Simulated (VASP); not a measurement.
Set up this calculation in VASP 6.6.1, as the native input.

| Quantity | Value |
| --- | --- |
| Task | single point |
| Functional | PBEsol |
| Potentials or basis | VASP PAW PBE potentials, release 64 (Cu) |
| Cutoff | 520 eV |
| k mesh | 22 × 22 × 20 |
| Occupations | gaussian, width 0.15 eV |
| Spin | no spin polarisation |
| Dipole correction | no |
| Further INCAR settings | ALGO = Fast; EDIFF = 1e-06; NBANDS = 18 |

The structure of Cu lies in POSCAR:

```
Cu
1.0
    1.1585234353     -3.9308507600      0.0000000000
    1.1585234353      3.9308507600      0.0000000000
    0.0000000000      0.0000000000      2.4497238287
Cu
2
Direct
    0.1338543804      0.8661456196      0.2500000000
    0.8661456196      0.1338543804      0.7500000000
```

One way to write it, as run:

INCAR

```
SYSTEM = Cu
PREC = Accurate
ENCUT = 520
EDIFF = 1E-6
ISMEAR = 0
SIGMA = 0.15
LREAL = .False.
LASPH = .True.
NELM = 100
ALGO = Fast
ISIF = 2
LWAVE = .False.
LCHARG = .True.
GGA = PS
LELF = .True.
LVHAR = .True.
NBANDS = 18
```

KPOINTS

```
regular mesh
0
Gamma
  22 22 20
  0 0 0
```

Potentials or basis: VASP PAW PBE potentials, release 64 (Cu).

Launch:

```bash
$ cat potpaw_PBE.64/Cu/POTCAR > POTCAR
$ mpirun -np 1 vasp_std > vasp.out
```

It gave:

* Pressure: 12.9 GPa
* Largest force: 0.215 eV/Å
* Band gap on the k mesh: zero (bands 11 and 12 overlap by 5.95 eV)

Caveat: the stress differs along the axes, from 8 to 22 GPa; the PAW data sets were made with another functional, which shifts forces and pressure a little.

Run time: 5.3 min on 1 thread of Intel(R) Xeon(R) 6975P-C (Granite Rapids), on a shared host, peak memory 0.55 GiB.
